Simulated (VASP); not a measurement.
# Au (Fm-3m) in VASP: further runs

The runs below take Au through single point, relaxation of cell and atoms, with LDA.

Everything below comes from runs of VASP 6.6.1. Logs are shortened: lines on timing, memory, paths and dates and some standing lists are left out, and cuts for length are marked.

## Step 1: The cell of the first run

Symmetry: Fm-3m, No. 225, cubic system. Conventional cell: a = 4.048 Å, b = 4.048 Å, c = 4.048 Å, α = 90.00°, β = 90.00°, γ = 90.00°. Within 3.8 Å of Au (site symmetry m-3m) lie 12 Au at 2.86 Å.

## Step 2: Single point, LDA

INCAR reads:

```
PREC = Accurate
ENCUT = 500
EDIFF = 1E-6
ISMEAR = -1
SIGMA = 0.05
LREAL = False
LASPH = True
NELM = 120
ALGO = Normal
ISIF = 2
LWAVE = False
LCHARG = False
NBANDS = 12
GGA_COMPAT = False
```

KPOINTS reads:

```
regular mesh
0
Gamma
  18 18 18
```

POSCAR reads:

```
Au
1.0
    0.0000000000      2.0241690387      2.0241690387
    2.0241690387      0.0000000000      2.0241690387
    2.0241690387      2.0241690387      0.0000000000
Au
1
Direct
    0.0000000000      0.0000000000      0.0000000000
```

Potentials or basis: VASP PAW LDA potentials, release 64 (Au).

Run with:

```sh
cat potpaw_LDA.64/Au/POTCAR > POTCAR
mpirun -np 1 vasp_std > vasp.out
```

OUTCAR:

```text
PREC = Accurate
   ENCUT = 500
   EDIFF = 1E-6
   ISMEAR = -1
   LREAL = False
   LASPH = True
   NELM = 120
   ISIF = 2

 ion  position               nearest neighbor table
   1  0.000  0.000  0.000-

  LATTYP: Found a face centered cubic cell.
 ALAT       =     4.0483380774

  Lattice vectors:

 A1 = (   0.0000000000,   2.0241690387,   2.0241690387)
 A2 = (   2.0241690387,   0.0000000000,   2.0241690387)
 A3 = (   2.0241690387,   2.0241690387,   0.0000000000)

Analysis of symmetry for initial positions (statically):
=====================================================================
 Subroutine PRICEL returns:
 Original cell was already a primitive cell.

 Routine SETGRP: Setting up the symmetry group for a
 face centered cubic supercell.

 Subroutine GETGRP returns: Found 48 space group operations
 (whereof 48 operations were pure point group operations)
 out of a pool of 48 trial point group operations.

The static configuration has the point symmetry O_h .

Analysis of symmetry for dynamics (positions and initial velocities):
=====================================================================
 Subroutine PRICEL returns:
 Original cell was already a primitive cell.

 Routine SETGRP: Setting up the symmetry group for a
 face centered cubic supercell.

 Subroutine GETGRP returns: Found 48 space group operations
 (whereof 48 operations were pure point group operations)
 out of a pool of 48 trial point group operations.

The dynamic configuration has the point symmetry O_h .

 Subroutine INISYM returns: Found 48 space group operations
 (whereof 48 operations are pure point group operations),
 and found     1 'primitive' translations

----------------------------------------------------------------------------------------

                                     Primitive cell

  volume of cell :      16.5871

  direct lattice vectors                    reciprocal lattice vectors
     0.000000000  2.024169039  2.024169039    -0.247014943  0.247014943  0.247014943
     2.024169039  0.000000000  2.024169039     0.247014943 -0.247014943  0.247014943
     2.024169039  2.024169039  0.000000000     0.247014943  0.247014943 -0.247014943

  length of vectors
     2.862607307  2.862607307  2.862607307     0.427842432  0.427842432  0.427842432

  position of ions in fractional coordinates (direct lattice)
     0.000000000  0.000000000  0.000000000

  ion indices of the primitive-cell ions
   primitive index   ion index
                 1           1

----------------------------------------------------------------------------------------
[... 80 lines left out ...]
   PSTRESS=    0.0 pullay stress
   NELECT =      11.0000    total number of electrons
   NUPDOWN=      -1.0000    fix difference up-down
   EMIN   =  10.00;   EMAX   =-10.00  energy-range for DOS
   EFERMI =   0.00;   METHOD = LEGACY
   ISMEAR =    -1;   SIGMA  =   0.05  broadening in eV -4-tet -1-fermi 0-gaus
   EFERMI_NEDOS =   21; number of points for ismear=-14 and -15
   IALGO  =     38    algorithm
   IMIX   =      4    mixing-type and parameters
     AMIX     =   0.40;   BMIX     =  1.00
     AMIX_MAG =   1.60;   BMIX_MAG =  1.00
  volume/ion in A,a.u.               =      16.59       111.94
  Fermi-wavevector in a.u.,A,eV,Ry     =   1.427630  2.697829 27.730401  2.038127
  Thomas-Fermi vector in A             =   2.547779
   LORBIT       =      0    0 simple, 1 ext, 2 COOP (PROOUT), +10 PAW based schemes
   GGA     = CA    functional components
   LHFCALC =     F    Hartree Fock is set to
   AEXX    =    0.0000 exact exchange contribution
   IVDW    =     0    specifies the selected vdW correction
   LEPSILON=     F    determine dielectric tensor
   LRPA    =     F    only Hartree local field effects (RPA)
 non-spin polarized calculation
  energy-cutoff  :      500.00
  volume of cell :       16.59
 maximum number of plane-waves:       444
 NGX is ok and might be reduce to    24

 number of electron      10.9999999 magnetization

 Free energy of the ion-electron system (eV)
  ---------------------------------------------------
  ext. energy  EPLUGINS =         0.00000000
  ---------------------------------------------------
  free energy    TOTEN  =        -4.44655670 eV

  energy without entropy =       -4.44421917  energy(sigma->0) =       -4.44538794

 E-fermi :   9.7317     XC(G=0): -13.1399

 val. band max:        9.7193242317   @ k =   0.5000   0.1667   0.0556
 cond. band min:       9.7430275692   @ k =   0.5000   0.2778   0.1111
 fundamental gap:      0.0237033376
 Fermi energy:         9.7317125150

 k-point     1 :       0.0000    0.0000    0.0000
  band No.  band energies     occupation
      1      -0.4545      2.00000
      2       4.8916      2.00000
      3       4.8916      2.00000
      4       4.8916      2.00000
      5       6.5052      2.00000
      6       6.5052      2.00000
      7      24.1946      0.00000
      8      28.3054      0.00000
      9      28.3054      0.00000
     10      28.3054      0.00000
     11      33.4224      0.00000
     12      38.3084      0.00000
[... 331 lines left out ...]
 k-point    24 :      -0.2222    0.0556    0.0000
  band No.  band energies     occupation
      1       1.3834      2.00000
      2       4.6031      2.00000
      3       5.2134      2.00000
      4       5.2540      2.00000
      5       6.3977      2.00000
      6       6.9077      2.00000
      7      21.4849      0.00000
      8      25.3882      0.00000
      9      28.4951      0.00000
     10      30.6891      0.00000
     11      31.4099      0.00000
     12      32.8189      0.00000

 [... further k-points ...]

------------------------ aborting loop because EDIFF is reached ----------------------------------------

  FORCE on cell =-STRESS in cart. coord.  units (eV):
  Direction    XX          YY          ZZ          XY          YZ          ZX
  --------------------------------------------------------------------------------------
  -------------------------------------------------------------------------------------
  Total        0.0532648      0.0532648      0.0532648      0.0000000      0.0000000     -0.0000000
  in kB        5.1449468      5.1449468      5.1449468      0.0000000      0.0000000     -0.0000000
  external PRESSURE =       5.1449468 kB  Pullay stress =       0.0000000 kB

 VOLUME and BASIS-vectors are now :
 -----------------------------------------------------------------------------
  energy-cutoff  :      500.00
  volume of cell :       16.59
      direct lattice vectors                 reciprocal lattice vectors
     0.000000000  2.024169039  2.024169039    -0.247014943  0.247014943  0.247014943
     2.024169039  0.000000000  2.024169039     0.247014943 -0.247014943  0.247014943
     2.024169039  2.024169039  0.000000000     0.247014943  0.247014943 -0.247014943

 POSITION                                       TOTAL-FORCE (eV/Angst)
 -----------------------------------------------------------------------------------
      0.00000      0.00000      0.00000        -0.000000     -0.000000      0.000000
 -----------------------------------------------------------------------------------
    total drift:                                0.000000      0.000000     -0.000000

  FREE ENERGIE OF THE ION-ELECTRON SYSTEM (eV)
  ---------------------------------------------------
  free  energy   TOTEN  =        -4.4465567021 eV

  energy  without entropy=       -4.4442191710  energy(sigma->0) =       -4.44538794
```

stdout:

```text
POSCAR found type information on POSCAR Au
 POSCAR found :  1 types and       1 ions
 scaLAPACK will be used
 LDA part: xc-table for (Slater(with rela. corr.)+CA(PZ))
 , standard interpolation
 POSCAR, INCAR and KPOINTS ok, starting setup
 FFT: planning ... GRIDC
 FFT: planning ... GRID_SOFT
 FFT: planning ... GRID
 WAVECAR not read
 entering main loop
```

It took 26 s on 1 thread of Intel Xeon 8481C, shared host; peak memory 0.16 GiB.

Results:

```yaml
Free_energy: -4.4466 eV
Pressure: 0.5 GPa
Band_gap_on_the_k_mesh: zero (an odd number of electrons rules out a gap without spin polarisation)
```

Caveat: spin-orbit coupling is left out, which moves the levels of the heavy elements.

## Step 3: Relaxation of cell and atoms, LDA

This run uses another cell than the first one, of 16.95 Å³/atom.

INCAR reads:

```
SYSTEM = Au
PREC = Accurate ; ENCUT = 500
EDIFF = 1E-7 ; ISMEAR = -1
SIGMA = 0.05 ; LREAL = .FALSE.
LASPH = .TRUE. ; NELM = 120
ALGO = Normal ; ISIF = 3
LWAVE = .FALSE. ; LCHARG = .FALSE.
IBRION = 2 ; NSW = 60
EDIFFG = -0.005 ; GGA_COMPAT = .FALSE.
NELMIN = 4
```

KPOINTS reads:

```
regular mesh
0
G
  18 18 18
  0 0 0
```

POSCAR reads:

```
Au
1.0
    0.0000000000      2.0388247748      2.0388247748
    2.0388247748      0.0000000000      2.0388247748
    2.0388247748      2.0388247748      0.0000000000
Au
1
Direct
    0.0000000000      0.0000000000      0.0000000000
```

Potentials or basis: VASP PAW LDA potentials, release 64 (Au).

Run with:

```sh
cat potpaw_LDA.64/Au/POTCAR > POTCAR
mpirun -np 1 vasp_std > vasp.out
```

Run time: 45 s. Hardware: 1 thread of Intel Xeon 8481C, shared host; peak memory 0.17 GiB.

Results (log left out):

* Free energy: -4.4469 eV
* Relaxed volume: 16.63 Å³/atom
* Relaxed cell: a = 2.865 Å, b = 2.865 Å, c = 2.865 Å, α = 60.00°, β = 60.00°, γ = 60.00°
* Space group after relaxing (to 0.1 Å): Fm-3m (No. 225)
* Energy gained by relaxing: 3.6 meV/atom
* Ionic steps: 3
* Pressure after relaxing: 0.0 GPa
* Band gap on the k mesh: zero (an odd number of electrons rules out a gap without spin polarisation)

Step by step:
| step | energy change (eV) | largest force (eV/Å) | pressure (GPa) | volume (Å³) |
| --- | --- | --- | --- | --- |
| 1 | 0.0000 | 0.0000 | -3.48 | 16.95 |
| 2 | 0.0091 | 0.0000 | 7.41 | 16.06 |
| 3 | -0.0036 | 0.0000 | -0.04 | 16.63 |

Final structure:
```
Au
1.0
     0.00000    2.02602    2.02602
     2.02602    0.00000    2.02602
     2.02602    2.02602    0.00000
Au
1
Direct
  0.00000 0.00000 0.00000
```

Levels at points of the mesh, in eV from the Fermi level:
```tsv
k point	band 2	band 3	band 4	band 5	band 6	band 7	band 8	band 9
(0.00, 0.00, 0.00)	-4.82	-4.82	-4.82	-3.22	-3.22	14.47	18.56	18.56
(0.50, 0.00, 0.00)	-4.86	-4.86	-1.96	-1.96	-1.10	3.20	13.93	17.22
(0.50, 0.50, 0.00)	-6.98	-2.00	-1.62	-1.62	0.91	5.96	10.01	10.01
```

Caveat: spin-orbit coupling is left out, which moves the levels of the heavy elements.

The gap in the log of VASP goes by the Fermi energy; the results here count the filled bands.